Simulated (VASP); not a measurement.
Wanted: the native input for a VASP 6.6.1 run.

| Quantity | Value |
| --- | --- |
| Task | single point |
| Functional | PBE |
| Potentials or basis | VASP PAW PBE potentials, release 64 (Cu, Si, Be) |
| Cutoff | 520 eV |
| k mesh | 10 × 10 × 10 |
| Occupations | methfessel-paxton, width 0.05 eV |
| Spin | no spin polarisation |
| Dipole correction | no |
| Further INCAR settings | ALGO = Fast; EDIFF = 1e-06; NBANDS = 20 |

The structure of Be4CuSi lies in POSCAR:

```
Be4CuSi
1.0
    0.0000000000      3.0592720000      3.0592720000
    3.0592720000      0.0000000000      3.0592720000
    3.0592720000      3.0592720000      0.0000000000
Cu Si Be
1 1 4
Direct
    0.2657370000      0.2424280000      0.2449120000
    0.0107600000      0.0137860000     -0.0196720000
    0.1249680000      0.6243450000      0.6276650000
    0.6120860000      0.6074020000      0.6468000000
    0.6228960000      0.6242120000      0.1298480000
    0.6116890000      0.1183400000      0.6362720000
```

These files were run (other wordings do the same):

INCAR

```
PREC = Accurate ; ENCUT = 520
EDIFF = 1E-6 ; ISMEAR = 1
SIGMA = 0.05 ; LREAL = False
LASPH = True ; NELM = 60
ALGO = Fast ; ISIF = 2
LWAVE = False ; LCHARG = False
GGA = PE ; NBANDS = 20
```

KPOINTS

```
Automatic mesh
0
Gamma
  10 10 10
```

Potentials or basis: VASP PAW PBE potentials, release 64 (Cu, Si, Be).

Command:

```sh
$ cat potpaw_PBE.64/Cu/POTCAR potpaw_PBE.64/Si/POTCAR potpaw_PBE.64/Be/POTCAR > POTCAR
$ mpirun -np 1 vasp_std > vasp.out
```

It gave:

The pressure is 0.6 GPa and the largest force is 0.553 eV/Å. The band gap on the k mesh is zero (an odd number of electrons rules out a gap without spin polarisation).

Wall time 19 min on 1 thread of Intel Xeon 8259CL, with other jobs on the host, peak memory 0.65 GiB.
